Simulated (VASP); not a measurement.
# Ir (P6_3/mmc) in VASP: a series of runs

The runs below take Ir through single point, with r2SCAN.

All numbers are computed with VASP 6.6.1; they aren't measurements. Logs are shortened: lines on timing, memory, paths and dates and some standing lists are left out, and cuts for length are marked.

### Step 1. The cell of the first run

The structure is hexagonal, space group P6_3/mmc (No. 194). The conventional cell has a = 2.789 Å, b = 2.789 Å, c = 4.342 Å, α = 90.00°, β = 90.00°, γ = 120.00°. Within 3.6 Å of Ir (site symmetry -6m2) lie 12 Ir at 2.70 to 2.79 Å.

This isn't the form of Ir at room conditions, which is fcc.

### Step 2. Single point, r2SCAN

File POSCAR:

```
Ir
1.0
    2.7890726868      0.0000000000      0.0000000000
   -1.3945363434      2.4154077998      0.0000000000
    0.0000000000      0.0000000000      4.3424878629
Ir
2
Direct
    0.6666666667      0.3333333333      0.7500000000
    0.3333333333      0.6666666667      0.2500000000
```

File INCAR.step1:

```
ALGO = Normal
EDIFF = 1E-4
ENCUT = 520
GGA = PE
ISMEAR = 0
LASPH = T
LCHARG = F
LREAL = F
LWAVE = T
NBANDS = 16
NELM = 80
PREC = Accurate
SIGMA = 0.15
```

File INCAR.step2:

```
ALGO = Normal
EDIFF = 1E-6
ENCUT = 520
ISIF = 2
ISMEAR = 0
ISTART = 1
LASPH = T
LCHARG = F
LMIXTAU = T
LREAL = F
LWAVE = F
METAGGA = R2SCAN
NBANDS = 16
NELM = 80
PREC = Accurate
SIGMA = 0.15
```

File KPOINTS:

```
k-points
0
Gamma
  24 24 12
```

Potentials or basis: VASP PAW PBE potentials, release 64 (Ir).

Command:

```
cat potpaw_PBE.64/Ir/POTCAR > POTCAR
cp INCAR.step1 INCAR
mpirun -np 1 vasp_std > vasp.out
cp INCAR.step2 INCAR
mpirun -np 1 vasp_std > vasp.out
```

OUTCAR:

```text
EDIFF = 1E-6
   ENCUT = 520
   ISIF = 2
   ISMEAR = 0
   ISTART = 1
   LASPH = T
   LREAL = F
   METAGGA = R2SCAN
   NELM = 80
   PREC = Accurate

 ion  position               nearest neighbor table
   1  0.667  0.333  0.750-   2 2.70   2 2.70   2 2.70   2 2.70   2 2.70   2 2.70
   2  0.333  0.667  0.250-   1 2.70   1 2.70   1 2.70   1 2.70   1 2.70   1 2.70

  LATTYP: Found a hexagonal cell.
 ALAT       =     2.7890726868
 C/A-ratio  =     1.5569647516

  Lattice vectors:

 A1 = (   2.7890726868,   0.0000000000,   0.0000000000)
 A2 = (  -1.3945363434,   2.4154077998,   0.0000000000)
 A3 = (   0.0000000000,   0.0000000000,   4.3424878629)

Analysis of symmetry for initial positions (statically):
=====================================================================
 Subroutine PRICEL returns:
 Original cell was already a primitive cell.

 Routine SETGRP: Setting up the symmetry group for a
 hexagonal supercell.

 Subroutine GETGRP returns: Found 24 space group operations
 (whereof 12 operations were pure point group operations)
 out of a pool of 24 trial point group operations.

The static configuration has the point symmetry D_3d.
 The point group associated with its full space group is D_6h.

Analysis of symmetry for dynamics (positions and initial velocities):
=====================================================================
 Subroutine PRICEL returns:
 Original cell was already a primitive cell.

 Routine SETGRP: Setting up the symmetry group for a
 hexagonal supercell.

 Subroutine GETGRP returns: Found 24 space group operations
 (whereof 12 operations were pure point group operations)
 out of a pool of 24 trial point group operations.

The dynamic configuration has the point symmetry D_3d.
 The point group associated with its full space group is D_6h.

 Subroutine INISYM returns: Found 24 space group operations
 (whereof 12 operations are pure point group operations),
 and found     1 'primitive' translations

----------------------------------------------------------------------------------------

                                     Primitive cell

  volume of cell :      29.2542

  direct lattice vectors                    reciprocal lattice vectors
     2.789072687  0.000000000  0.000000000     0.358542108  0.207004382  0.000000000
    -1.394536343  2.415407800  0.000000000     0.000000000  0.414008765  0.000000000
     0.000000000  0.000000000  4.342487863     0.000000000  0.000000000  0.230282739

  length of vectors
     2.789072687  2.789072687  4.342487863     0.414008765  0.414008765  0.230282739

  position of ions in fractional coordinates (direct lattice)
     0.666666667  0.333333333  0.750000000
     0.333333333  0.666666667  0.250000000

  ion indices of the primitive-cell ions
   primitive index   ion index
                 1           1
                 2           2

----------------------------------------------------------------------------------------

 KPOINTS: k-points

Automatic generation of k-mesh.
 Grid dimensions read from file:
 generate k-points for:   24   24   12

 Generating k-lattice:

  Cartesian coordinates                     Fractional coordinates (reciprocal lattice)
     0.014939254  0.008625183  0.000000000     0.041666667  0.000000000  0.000000000
     0.000000000  0.017250365  0.000000000     0.000000000  0.041666667  0.000000000
     0.000000000  0.000000000  0.019190228     0.000000000  0.000000000  0.083333333

  Length of vectors
     0.017250365  0.017250365  0.019190228

  Shift w.r.t. Gamma in fractional coordinates (k-lattice)
     0.000000000  0.000000000  0.000000000

 Subroutine IBZKPT returns following result:
 ===========================================

 Found    427 irreducible k-points:

 Following reciprocal coordinates:
            Coordinates               Weight
  0.000000  0.000000  0.000000      1.000000
  0.041667 -0.000000  0.000000      6.000000
  0.083333 -0.000000  0.000000      6.000000
  0.125000  0.000000  0.000000      6.000000
  0.166667 -0.000000  0.000000      6.000000
  0.208333  0.000000  0.000000      6.000000
[... 16 lines left out ...]
  0.416667  0.041667  0.000000     12.000000
  0.458333  0.041667  0.000000     12.000000
 [... further k-points ...]
   k-points           NKPTS =    427   k-points in BZ     NKDIM =    427   number of bands    NBANDS=     16
   number of dos      NEDOS =    301   number of ions     NIONS =      2
   total plane-waves  NPLWV =  18432
   dimension x,y,z NGX =    24 NGY =   24 NGZ =   32
   dimension x,y,z NGXF=    48 NGYF=   48 NGZF=   64
   ions per type =               2
   NGX,Y,Z   is equivalent  to a cutoff of  14.31, 14.31, 12.25 a.u.
   NGXF,Y,Z  is equivalent  to a cutoff of  28.61, 28.61, 24.50 a.u.
 SYSTEM =  unknown system
   PREC   = accura    normal or accurate (medium, high low for compatibility)
   ISTART =      1    job   : 0-new  1-cont  2-samecut
   ICHARG =      0    charge: 1-file 2-atom 10-const
   ISPIN  =      1    spin polarized calculation?
   LNONCOLLINEAR =      F non collinear calculations
   LSORBIT =      F    spin-orbit coupling
   LASPH  =      T    aspherical Exc in radial PAW
   ENCUT  =  520.0 eV  38.22 Ry    6.18 a.u.   5.19  5.19  8.07*2*pi/ulx,y,z
   NELM   =     80;   NELMIN=  2; NELMDL=  0     # of ELM steps
   EDIFF  = 0.1E-05   stopping-criterion for ELM
   LREAL  =      F    real-space projection
   EDIFFG = 0.1E-04   stopping-criterion for IOM
   NSW    =      0    number of steps for IOM
   IBRION =     -1    ionic relax: 0-MD 1-quasi-New 2-CG
   NFREE  =      0    steps in history (QN), initial steepest desc. (CG)
   ISIF   =      2    stress and relaxation
   ISYM   =      2    0-nonsym 1-usesym 2-fastsym
   POTIM  = 0.5000    time-step for ionic-motion
   TEBEG  =    0.0;   TEEND  =   0.0 temperature during run
   PSTRESS=    0.0 pullay stress
   NELECT =      18.0000    total number of electrons
   NUPDOWN=      -1.0000    fix difference up-down
   EMIN   =  10.00;   EMAX   =-10.00  energy-range for DOS
   EFERMI =   0.00;   METHOD = LEGACY
   ISMEAR =     0;   SIGMA  =   0.15  broadening in eV -4-tet -1-fermi 0-gaus
   EFERMI_NEDOS =   21; number of points for ismear=-14 and -15
   IALGO  =     38    algorithm
   IMIX   =      4    mixing-type and parameters
     AMIX     =   0.40;   BMIX     =  1.00
     AMIX_MAG =   1.60;   BMIX_MAG =  1.00
  volume/ion in A,a.u.               =      14.63        98.71
  Fermi-wavevector in a.u.,A,eV,Ry     =   1.392417  2.631287 26.379323  1.938826
  Thomas-Fermi vector in A             =   2.516162
   LORBIT       =      0    0 simple, 1 ext, 2 COOP (PROOUT), +10 PAW based schemes
   METAGGA = R2SCAN    functional components
   LHFCALC =     F    Hartree Fock is set to
   AEXX    =    0.0000 exact exchange contribution
   IVDW    =     0    specifies the selected vdW correction
   LEPSILON=     F    determine dielectric tensor
   LRPA    =     F    only Hartree local field effects (RPA)
 non-spin polarized calculation
 Gauss-broadening in eV      SIGMA  =   0.15
  energy-cutoff  :      520.00
  volume of cell :       29.25
 maximum number of plane-waves:       802
 NGX is ok and might be reduce to    24

 number of electron      17.9999999 magnetization

 Free energy of the ion-electron system (eV)
  ---------------------------------------------------
  ext. energy  EPLUGINS =         0.00000000
  ---------------------------------------------------
  free energy    TOTEN  =      -104.52184853 eV

  energy without entropy =     -104.49226939  energy(sigma->0) =     -104.50705896

 E-fermi :   9.7820     XC(G=0): -15.1016

 val. band max:        9.7817653941   @ k =   0.2500   0.1667   0.1667
 cond. band min:       9.7824770851   @ k =   0.2083   0.1250   0.4167
 fundamental gap:      0.0007116911
 Fermi energy:         9.7820028418

 k-point     1 :       0.0000    0.0000    0.0000
  band No.  band energies     occupation
      1      -1.5597      2.00000
      2       1.6479      2.00000
      3       5.9098      2.00000
      4       5.9098      2.00000
      5       6.2348      2.00000
      6       6.6502      2.00000
[... 8 lines left out ...]
     15      27.6645      0.00000
     16      28.2358      0.00000

 k-point     2 :       0.0417   -0.0000    0.0000
  band No.  band energies     occupation
      1      -1.4930      2.00000
      2       1.7044      2.00000
      3       5.7586      2.00000
      4       5.9644      2.00000
      5       6.3722      2.00000
      6       6.6163      2.00000
[... 8 lines left out ...]
     15      27.7408      0.00000
     16      28.3242      0.00000

 k-point     3 :       0.0833   -0.0000    0.0000
  band No.  band energies     occupation
      1      -1.2956      2.00000
      2       1.8679      2.00000
      3       5.4964      2.00000
      4       6.1270      2.00000
      5       6.5012      2.00000
      6       6.6237      2.00000
[... 8 lines left out ...]
     15      27.9545      0.00000
     16      28.5055      0.00000

 k-point     4 :       0.1250    0.0000    0.0000
  band No.  band energies     occupation
      1      -0.9758      2.00000
      2       2.1182      2.00000
      3       5.2153      2.00000
      4       6.3409      2.00000
      5       6.3640      2.00000
      6       6.3934      2.00000
[... 8 lines left out ...]
     15      28.2304      0.00000
     16      28.2348      0.00000

 k-point     5 :       0.1667   -0.0000    0.0000
  band No.  band energies     occupation
      1      -0.5490      2.00000
      2       2.4136      2.00000
      3       4.9583      2.00000
      4       5.7739      2.00000
      5       6.2070      2.00000
      6       6.4778      2.00000
[... 8 lines left out ...]
     15      27.8604      0.00000
     16      28.0179      0.00000

 k-point     6 :       0.2083    0.0000    0.0000
  band No.  band energies     occupation
      1      -0.0397      2.00000
      2       2.6786      2.00000
      3       4.7867      2.00000
      4       5.1743      2.00000
      5       6.0795      2.00000
      6       6.2557      2.00000
[... 8 lines left out ...]
     15      26.8501      0.00000
     16      27.5288      0.00000

 k-point     7 :       0.2500    0.0000    0.0000
  band No.  band energies     occupation
      1       0.5151      2.00000
      2       2.8148      2.00000
      3       4.6109      2.00000
      4       4.7690      2.00000
      5       6.0362      2.00000
      6       6.0369      2.00000
[... 8 lines left out ...]
     15      25.6913      0.00000
     16      26.7405      0.00000

 k-point     8 :       0.2917   -0.0000    0.0000
  band No.  band energies     occupation
      1       1.0628      2.00000
      2       2.7865      2.00000
      3       4.1126      2.00000
      4       4.9071      2.00000
      5       5.8343      2.00000
      6       6.1267      2.00000
[... 8 lines left out ...]
     15      24.5680      0.00000
     16      26.0363      0.00000

 k-point     9 :       0.3333   -0.0000    0.0000
  band No.  band energies     occupation
      1       1.5393      2.00000
      2       2.6596      2.00000
      3       3.6933      2.00000
      4       5.1418      2.00000
      5       5.6572      2.00000
      6       6.3462      2.00000
[... 8 lines left out ...]
     15      23.5160      0.00000
     16      25.4432      0.00000
[... 172 lines left out ...]
 k-point    19 :       0.2500    0.0417    0.0000
  band No.  band energies     occupation
      1       0.8386      2.00000
      2       2.8656      2.00000
      3       4.3378      2.00000
      4       4.7539      2.00000
      5       5.8809      2.00000
      6       6.0658      2.00000
[... 8 lines left out ...]
     15      24.7986      0.00000
     16      26.4073      0.00000

 k-point    20 :       0.2917    0.0417    0.0000
  band No.  band energies     occupation
      1       1.3602      2.00000
      2       2.7768      2.00000
      3       3.8827      2.00000
      4       4.9457      2.00000
      5       5.7028      2.00000
      6       6.2248      2.00000
[... 8 lines left out ...]
     15      23.7270      0.00000
     16      25.7661      0.00000

 k-point    21 :       0.3333    0.0417    0.0000
  band No.  band energies     occupation
      1       1.7807      2.00000
      2       2.6298      2.00000
      3       3.5099      2.00000
      4       5.2202      2.00000
      5       5.5532      2.00000
      6       6.4791      2.00000
[... 8 lines left out ...]
     15      22.7222      0.00000
     16      25.2394      0.00000

 k-point    22 :       0.3750    0.0417    0.0000
  band No.  band energies     occupation
      1       2.0634      2.00000
      2       2.4870      2.00000
      3       3.2257      2.00000
      4       5.4370      2.00000
      5       5.5524      2.00000
      6       6.5038      2.00000
[... 8 lines left out ...]
     15      21.8381      0.00000
     16      24.2643      0.00000

 k-point    23 :       0.4167    0.0417    0.0000
  band No.  band energies     occupation
      1       2.2176      2.00000
      2       2.3820      2.00000
      3       3.0341      2.00000
      4       5.3579      2.00000
      5       5.8753      2.00000
      6       6.4343      2.00000
[... 8 lines left out ...]
     15      21.1242      0.00000
     16      22.8924      0.00000

 k-point    24 :       0.4583    0.0417    0.0000
  band No.  band energies     occupation
      1       2.2715      2.00000
      2       2.3372      2.00000
      3       2.9377      2.00000
      4       5.3178      2.00000
      5       6.0811      2.00000
      6       6.3989      2.00000
[... 8 lines left out ...]
     15      20.7210      0.00000
     16      22.0696      0.00000

 [... further k-points ...]

------------------------ aborting loop because EDIFF is reached ----------------------------------------

  FORCE on cell =-STRESS in cart. coord.  units (eV):
  Direction    XX          YY          ZZ          XY          YZ          ZX
  --------------------------------------------------------------------------------------
  -------------------------------------------------------------------------------------
  Total       -1.8283149     -1.8283149      0.5678198     -0.0000000     -0.0000000      0.0000000
  in kB     -100.1319491   -100.1319491     31.0979821     -0.0000000     -0.0000000      0.0000000
  external PRESSURE =     -56.3886387 kB  Pullay stress =       0.0000000 kB

 VOLUME and BASIS-vectors are now :
 -----------------------------------------------------------------------------
  energy-cutoff  :      520.00
  volume of cell :       29.25
      direct lattice vectors                 reciprocal lattice vectors
     2.789072687  0.000000000  0.000000000     0.358542108  0.207004382  0.000000000
    -1.394536343  2.415407800  0.000000000     0.000000000  0.414008765  0.000000000
     0.000000000  0.000000000  4.342487863     0.000000000  0.000000000  0.230282739

 POSITION                                       TOTAL-FORCE (eV/Angst)
 -----------------------------------------------------------------------------------
      1.39454      0.80514      3.25687         0.000000      0.000000      0.000000
     -0.00000      1.61027      1.08562        -0.000000      0.000000      0.000000
 -----------------------------------------------------------------------------------
    total drift:                               -0.000000      0.000000     -0.000000

  FREE ENERGIE OF THE ION-ELECTRON SYSTEM (eV)
  ---------------------------------------------------
  free  energy   TOTEN  =      -104.5218485256 eV

  energy  without entropy=     -104.4922693884  energy(sigma->0) =     -104.50705896
```

Run time: 13 min. Hardware: 1 thread of Intel Xeon 8259CL, shared host; peak memory 0.3 GiB.

What came out:

| Item | Value |
| --- | --- |
| Free energy | -104.5218 eV |
| Pressure | -5.6 GPa |
| Band gap on the k mesh | zero (bands 9 and 10 overlap by 3.24 eV) |

Stress tensor (GPa, compression positive):
```
-10.01   0.00   0.00
  0.00 -10.01   0.00
  0.00   0.00   3.11
```

Caveat: the stress differs along the axes, from -10 to 3 GPa; the PAW data sets were made with another functional, which shifts forces and pressure a little; spin-orbit coupling is left out, which moves the levels of the heavy elements.

[end of part 1 of 2]
